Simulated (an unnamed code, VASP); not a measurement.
## ZnO2 in VASP and in the unnamed code

INCAR

```
SYSTEM = ZnO2
PREC = Accurate
ENCUT = 600
EDIFF = 1E-6
ISMEAR = 0
SIGMA = 0.02
LREAL = .FALSE.
LASPH = .TRUE.
NELM = 100
ALGO = Normal
ISIF = 3
LWAVE = .FALSE.
LCHARG = .FALSE.
GGA = PS
IBRION = 2
NSW = 100
EDIFFG = -0.005
```

File KPOINTS:

```
Automatic mesh
0
G
  6 6 6
  0 0 0
```

The input POSCAR:

```
ZnO2
1.0
    4.8700060964      0.0000000000      0.0000000000
    0.0000000000      4.8700060964      0.0000000000
    0.0000000000      0.0000000000      4.8700060964
Zn O
4 8
Direct
    0.0000000000      0.5000000000      0.5000000000
    0.5000000000      0.5000000000      0.0000000000
    0.5000000000      0.0000000000      0.5000000000
    0.0000000000      0.0000000000      0.0000000000
    0.4124254093      0.0875745907      0.9124254093
    0.0875745907      0.9124254093      0.4124254093
    0.9124254093      0.4124254093      0.0875745907
    0.5875745907      0.5875745907      0.5875745907
    0.4124254093      0.4124254093      0.4124254093
    0.0875745907      0.5875745907      0.9124254093
    0.9124254093      0.0875745907      0.5875745907
    0.5875745907      0.9124254093      0.0875745907
```

Input for the unnamed code:

```yaml
crystal:
  lattice:
    - [4.8700060964, 0.0, 0.0]
    - [0.0, 4.8700060964, 0.0]
    - [0.0, 0.0, 4.8700060964]
  atoms:
    - { symbol: Zn, position: [0.0, 0.5, 0.5] }
    - { symbol: Zn, position: [0.5, 0.5, 0.0] }
    - { symbol: Zn, position: [0.5, 0.0, 0.5] }
    - { symbol: Zn, position: [0.0, 0.0, 0.0] }
    - { symbol: O, position: [0.4124254093, 0.0875745907, 0.9124254093] }
    - { symbol: O, position: [0.0875745907, 0.9124254093, 0.4124254093] }
    - { symbol: O, position: [0.9124254093, 0.4124254093, 0.0875745907] }
    - { symbol: O, position: [0.5875745907, 0.5875745907, 0.5875745907] }
    - { symbol: O, position: [0.4124254093, 0.4124254093, 0.4124254093] }
    - { symbol: O, position: [0.0875745907, 0.5875745907, 0.9124254093] }
    - { symbol: O, position: [0.9124254093, 0.0875745907, 0.5875745907] }
    - { symbol: O, position: [0.5875745907, 0.9124254093, 0.0875745907] }
basis:
  ecutwfc: 420
kpoints:
  mp_grid: { grid: [6, 6, 6] }
hamiltonian:
  xc: pbesol
scf:
  occupations: { method: gaussian, width: 0.02 }
output:
  forces: true
  stress: true
  eigenvalues: true
  write_density: true
  write_potential: true
  elf: true
  volumetric_format: npy
relax:
  adjacent_minimum: "off"
  f_tol: 0.005
  max_steps: 80
  cell: { stress_tol: 0.05 }
```

Alike in both runs: task relaxation of cell and atoms; functional PBEsol; k mesh 6 × 6 × 6; occupations gaussian, width 0.02 eV; no spin polarisation.

|  | VASP | unnamed code |
| --- | --- | --- |
| version | VASP 6.6.1 | unnamed code |
| potentials or method | VASP PAW PBE potentials, release 64 (Zn, O) | scalar-relativistic, plane waves, PAW |
| plane-wave cutoff (eV) | 600 | 420 |
| valence electrons in the cell | 96 | 96 |

|  | VASP | unnamed code | unnamed code less VASP |
| --- | --- | --- | --- |
| gap on the k mesh at the Fermi level, each at its own relaxed structure (eV) | 2.16 | 2.23 | +0.065 |
| relaxed volume (Å³/atom) | 9.66 | 9.62 | -0.040 |
| relaxed length of the cell vector where the two differ most in proportion (Å) | 4.876 | 4.869 | -0.0067 |

VASP's potentials were made for PBE, not for PBEsol.

Time and hardware:

- unnamed code: 28 s of wall time on 2 threads of an Arm Neoverse V1, started by `dft run input.yaml --threads 2 --pin off --max-ram 5120MiB --backend cpu --events-out ev --progress --plain --runs-dir out`.

Each run was timed once on a host shared with other jobs, which can slow it. The unnamed code's time covers its whole relaxation, of 4 steps. The unnamed code was a development build.
